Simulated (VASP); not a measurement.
The system is Be.

```xyz
2
Lattice="2.2858 0.0000 0.0000 -1.1429 1.9796 0.0000 0.0000 0.0000 3.5843" Properties=species:S:1:pos:R:3 pbc="T T T"
Be    0.0000    1.3197    0.8961
Be    1.1429    0.6599    2.6882
```

| Item | Value |
| --- | --- |
| Program | VASP 6.6.1 |
| Task | relaxation of cell and atoms |
| Functional | PBE |
| Dispersion | D3(BJ) |
| Potentials or basis | VASP PAW PBE potentials, release 64 (Be) |
| Cutoff | 600 eV |
| k mesh | 9 × 9 × 6 |
| Occupations | gaussian, width 0.1 eV |
| Spin | no spin polarisation |

At the start: pressure -9.9 GPa; volume 8.11 Å³/atom.

Where does the relaxation end?

Over 3 steps the energy falls by 21.9 meV/atom and the volume is 7.46 Å³/atom (-8.0 %); space group P6_3/mmc (No. 194, to 0.1 Å) before and after.

Step by step:
```tsv
step	energy change (eV)	largest force (eV/Å)	pressure (GPa)	volume (Å³)
1	0.0000	0.0000	-9.94	16.22
2	-0.0431	0.0000	-1.48	15.07
3	-0.0438	0.0000	-0.15	14.92
```

Final structure:
```
CELL_PARAMETERS angstrom
2.22795 0.00000 0.00000
-1.11398 1.92946 0.00000
0.00000 0.00000 3.46973
ATOMIC_POSITIONS crystal
Be 0.33333 0.66667 0.25000
Be 0.66667 0.33333 0.75000
```

The PBE+D3(BJ) cell relaxation behind this (2 atoms in its input) needed 6.7 s of wall time on one MPI rank of Intel Xeon Platinum 8375C (Ice Lake). The command was `mpirun -np 1 vasp_std > vasp.out`. The host was shared, so the time is rough.
